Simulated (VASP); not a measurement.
# Cu (C2/m) in VASP: single point with r2SCAN

Aim: the single point of Cu with r2SCAN.

Program: VASP 6.6.1. These are calculated values, not measurements. Logs are shortened: lines on timing, memory, paths and dates and some standing lists are left out, and cuts for length are marked.

## Step 1: The cell of the first run

The typed cell holds 1 atom: a = 2.463 Å, b = 2.459 Å, c = 2.459 Å, α = 108.15°, β = 108.22°, γ = 112.01°.

## Step 2: Single point, r2SCAN (strain +0.0025 x Voigt [0, 0, 0, 1, 0, 0])

File POSCAR:

```
Cu
1.0
   -1.4427933200      1.4445134218      1.3778849416
    1.4427933200     -1.4410732182      1.3742779584
    1.4427933200      1.4410732182     -1.3742779584
Cu
1
Direct
    0.0000000000      0.0000000000      0.0000000000
```

File INCAR.step1:

```
  PREC = Accurate
  ENCUT = 520
  ISMEAR = 0
  SIGMA = 0.15
  LREAL = False
  LASPH = True
  NELM = 80
  NBANDS = 12
  GGA = PE
  ALGO = Normal
  EDIFF = 1E-4
  LWAVE = True
  LCHARG = False
```

File INCAR.step2:

```
  PREC = Accurate
  ENCUT = 520
  EDIFF = 1E-6
  ISMEAR = 0
  SIGMA = 0.15
  LREAL = False
  LASPH = True
  NELM = 80
  ALGO = Normal
  ISIF = 2
  LWAVE = False
  LCHARG = False
  METAGGA = R2SCAN
  LMIXTAU = True
  NBANDS = 12
  ISTART = 1
```

File KPOINTS:

```
Automatic mesh
0
Gamma
  24 24 24
```

Potentials or basis: VASP PAW PBE potentials, release 64 (Cu).

Launch:

```console
cat potpaw_PBE.64/Cu/POTCAR > POTCAR
cp INCAR.step1 INCAR
mpirun -np 1 vasp_std > vasp.out
cp INCAR.step2 INCAR
mpirun -np 1 vasp_std > vasp.out
```

OUTCAR:

```text
PREC = Accurate
   ENCUT = 520
   EDIFF = 1E-6
   ISMEAR = 0
   LREAL = False
   LASPH = True
   NELM = 80
   ISIF = 2
   METAGGA = R2SCAN
   ISTART = 1

 ion  position               nearest neighbor table
   1  0.000  0.000  0.000-

  LATTYP: Found a base centered monoclinic cell.
 ALAT       =     3.9826282413
 B/A-ratio  =     0.7245433079
 C/A-ratio  =     0.6910424181
 COS(beta)  =    -0.6892310612

  Lattice vectors:

 A1 = (   1.4427933200,   1.4410732182,  -1.3742779584)
 A2 = (  -1.4427933200,   1.4410732182,  -1.3742779584)
 A3 = (   0.0000000000,   0.0034402036,   2.7521629000)

Analysis of symmetry for initial positions (statically):
=====================================================================
 Subroutine PRICEL returns:
 Original cell was already a primitive cell.

 Routine SETGRP: Setting up the symmetry group for a
 base centered monoclinic supercell.

 Subroutine GETGRP returns: Found  4 space group operations
 (whereof  4 operations were pure point group operations)
 out of a pool of  4 trial point group operations.

The static configuration has the point symmetry C_2h.

Analysis of symmetry for dynamics (positions and initial velocities):
=====================================================================
 Subroutine PRICEL returns:
 Original cell was already a primitive cell.

 Routine SETGRP: Setting up the symmetry group for a
 base centered monoclinic supercell.

 Subroutine GETGRP returns: Found  4 space group operations
 (whereof  4 operations were pure point group operations)
 out of a pool of  4 trial point group operations.

The dynamic configuration has the point symmetry C_2h.

 Subroutine INISYM returns: Found  4 space group operations
 (whereof  4 operations are pure point group operations),
 and found     1 'primitive' translations

----------------------------------------------------------------------------------------

                                     Primitive cell

  volume of cell :      11.4581

  direct lattice vectors                    reciprocal lattice vectors
    -1.442793320  1.444513422  1.377884942     0.000000000  0.346096335  0.362917965
     1.442793320 -1.441073218  1.374277958     0.346549983 -0.000454189  0.363351153
     1.442793320  1.441073218 -1.374277958     0.346549983  0.346550524 -0.000433188

  length of vectors
     2.463095309  2.459061710  2.459061710     0.501489903  0.502116677  0.490096260

  position of ions in fractional coordinates (direct lattice)
     0.000000000  0.000000000  0.000000000

  ion indices of the primitive-cell ions
   primitive index   ion index
                 1           1

[... 82 lines left out ...]
   NELECT =      11.0000    total number of electrons
   NUPDOWN=      -1.0000    fix difference up-down
   EMIN   =  10.00;   EMAX   =-10.00  energy-range for DOS
   EFERMI =   0.00;   METHOD = LEGACY
   ISMEAR =     0;   SIGMA  =   0.15  broadening in eV -4-tet -1-fermi 0-gaus
   EFERMI_NEDOS =   21; number of points for ismear=-14 and -15
   IALGO  =     38    algorithm
   IMIX   =      4    mixing-type and parameters
     AMIX     =   0.40;   BMIX     =  1.00
     AMIX_MAG =   1.60;   BMIX_MAG =  1.00
  volume/ion in A,a.u.               =      11.46        77.32
  Fermi-wavevector in a.u.,A,eV,Ry     =   1.614985  3.051879 35.486396  2.608177
  Thomas-Fermi vector in A             =   2.709806
   LORBIT       =      0    0 simple, 1 ext, 2 COOP (PROOUT), +10 PAW based schemes
   METAGGA = R2SCAN    functional components
   LHFCALC =     F    Hartree Fock is set to
   AEXX    =    0.0000 exact exchange contribution
   IVDW    =     0    specifies the selected vdW correction
   LEPSILON=     F    determine dielectric tensor
   LRPA    =     F    only Hartree local field effects (RPA)
 non-spin polarized calculation
 Gauss-broadening in eV      SIGMA  =   0.15
  energy-cutoff  :      520.00
  volume of cell :       11.46
 maximum number of plane-waves:       327
   NGX =  9   NGY =  9   NGZ =  9

 number of electron      10.9999998 magnetization

 Free energy of the ion-electron system (eV)
  ---------------------------------------------------
  ext. energy  EPLUGINS =         0.00000000
  ---------------------------------------------------
  free energy    TOTEN  =       -10.79168802 eV

  energy without entropy =      -10.78740817  energy(sigma->0) =      -10.78954810

 E-fermi :   7.7773     XC(G=0): -13.9538

 val. band max:        7.7773387695   @ k =   0.1667   0.5000   0.1667
 cond. band min:       7.7790485617   @ k =   0.1250   0.5000   0.0833
 fundamental gap:      0.0017097922
 Fermi energy:         7.7773492067

 k-point     1 :       0.0000    0.0000    0.0000
  band No.  band energies     occupation
      1      -2.1312      2.00000
      2       4.3372      2.00000
      3       4.5319      2.00000
      4       4.5323      2.00000
      5       5.4032      2.00000
      6       5.6062      2.00000
      7      33.6229      0.00000
      8      33.6238      0.00000
      9      34.9397      0.00000
     10      37.9184      0.00000
     11      38.0952      0.00000
     12      38.0973      0.00000
[... 331 lines left out ...]
 k-point    24 :       0.4167    0.0417    0.0000
  band No.  band energies     occupation
      1       2.3855      2.00000
      2       3.6485      2.00000
      3       5.4245      2.00000
      4       5.6688      2.00000
      5       6.0147      2.00000
      6       6.8277      2.00000
      7      13.8068      0.00000
      8      25.4971      0.00000
      9      26.2691      0.00000
     10      30.5056      0.00000
     11      33.6696      0.00000
     12      42.2931      0.00000

 [... further k-points ...]

------------------------ aborting loop because EDIFF is reached ----------------------------------------

  FORCE on cell =-STRESS in cart. coord.  units (eV):
  Direction    XX          YY          ZZ          XY          YZ          ZX
  --------------------------------------------------------------------------------------
  -------------------------------------------------------------------------------------
  Total        0.0718049      0.0717302      0.0653209      0.0000000     -0.0157544      0.0000000
  in kB       10.0404406     10.0300031      9.1337926      0.0000000     -2.2029265      0.0000000
  external PRESSURE =       9.7347454 kB  Pullay stress =       0.0000000 kB

 VOLUME and BASIS-vectors are now :
 -----------------------------------------------------------------------------
  energy-cutoff  :      520.00
  volume of cell :       11.46
      direct lattice vectors                 reciprocal lattice vectors
    -1.442793320  1.444513422  1.377884942     0.000000000  0.346096335  0.362917965
     1.442793320 -1.441073218  1.374277958     0.346549983 -0.000454189  0.363351153
     1.442793320  1.441073218 -1.374277958     0.346549983  0.346550524 -0.000433188

 POSITION                                       TOTAL-FORCE (eV/Angst)
 -----------------------------------------------------------------------------------
      0.00000      0.00000      0.00000         0.000000      0.000000      0.000000
 -----------------------------------------------------------------------------------
    total drift:                                0.000000     -0.000000      0.000000

  FREE ENERGIE OF THE ION-ELECTRON SYSTEM (eV)
  ---------------------------------------------------
  free  energy   TOTEN  =       -10.7916880238 eV

  energy  without entropy=      -10.7874081673  energy(sigma->0) =      -10.78954810
```

OSZICAR.step1:

```text
N       E                     dE             d eps       ncg     rms          rms(c)
DAV:   1     0.424138030837E+02    0.42414E+02   -0.53904E+03 96684   0.155E+03
DAV:   2    -0.325872473848E+01   -0.45673E+02   -0.42075E+02 89824   0.205E+02
DAV:   3    -0.458153338969E+01   -0.13228E+01   -0.13140E+01 99756   0.397E+01
DAV:   4    -0.458956187006E+01   -0.80285E-02   -0.80274E-02 97372   0.275E+00
DAV:   5    -0.458963692638E+01   -0.75056E-04   -0.75055E-04100544   0.270E-01    0.763E+00
DAV:   6    -0.402302691330E+01    0.56661E+00   -0.13434E+01101256   0.705E+01    0.368E+00
DAV:   7    -0.369389700285E+01    0.32913E+00   -0.20864E+00101756   0.276E+01    0.667E-01
DAV:   8    -0.368016393443E+01    0.13733E-01   -0.65694E-03113980   0.779E-01    0.208E-01
DAV:   9    -0.367937702304E+01    0.78691E-03   -0.46483E-03 98676   0.118E+00    0.292E-02
DAV:  10    -0.367937968029E+01   -0.26572E-05   -0.29525E-05 61000   0.993E-02
   1 F= -.36793797E+01 E0= -.36771815E+01  d E =-.439640E-02
```

It took 11 min on 1 thread of Intel Xeon 6975P-C (Granite Rapids), shared host; peak memory 0.55 GiB.

Results:

```yaml
Free_energy: -10.7917 eV
Pressure: 1.0 GPa
Band_gap_on_the_k_mesh: zero (an odd number of electrons rules out a gap without spin polarisation)
```

Levels at points of the mesh, in eV from the Fermi level:
| k point | band 2 | band 3 | band 4 | band 5 | band 6 | band 7 | band 8 | band 9 | band 10 | band 11 |
| --- | --- | --- | --- | --- | --- | --- | --- | --- | --- | --- |
| (0.00, 0.00, 0.00) | -3.44 | -3.25 | -3.25 | -2.37 | -2.17 | 25.85 | 25.85 | 27.16 | 30.14 | 30.32 |
| (0.50, 0.00, 0.00) | -4.16 | -2.28 | -2.05 | -1.47 | -0.58 | 4.92 | 18.14 | 18.43 | 22.15 | 25.44 |
| (0.00, 0.50, 0.00) | -4.16 | -2.28 | -2.06 | -1.46 | -0.56 | 4.95 | 18.11 | 18.41 | 22.13 | 25.42 |
| (0.50, 0.50, 0.00) | -3.91 | -2.44 | -2.20 | -1.49 | -0.94 | 4.40 | 19.39 | 19.89 | 23.37 | 26.54 |
| (0.00, 0.50, 0.50) | -4.16 | -2.29 | -2.06 | -1.46 | -0.53 | 4.98 | 18.10 | 18.37 | 22.11 | 25.39 |
| (0.50, 0.50, 0.50) | -4.97 | -1.67 | -1.67 | -1.61 | 8.17 | 8.17 | 10.11 | 13.71 | 14.43 | 17.67 |

Caveat: the cell differs from its parent crystal (strain +0.0025 x Voigt [0, 0, 0, 1, 0, 0]); the PAW data sets were made with another functional, which shifts forces and pressure a little.
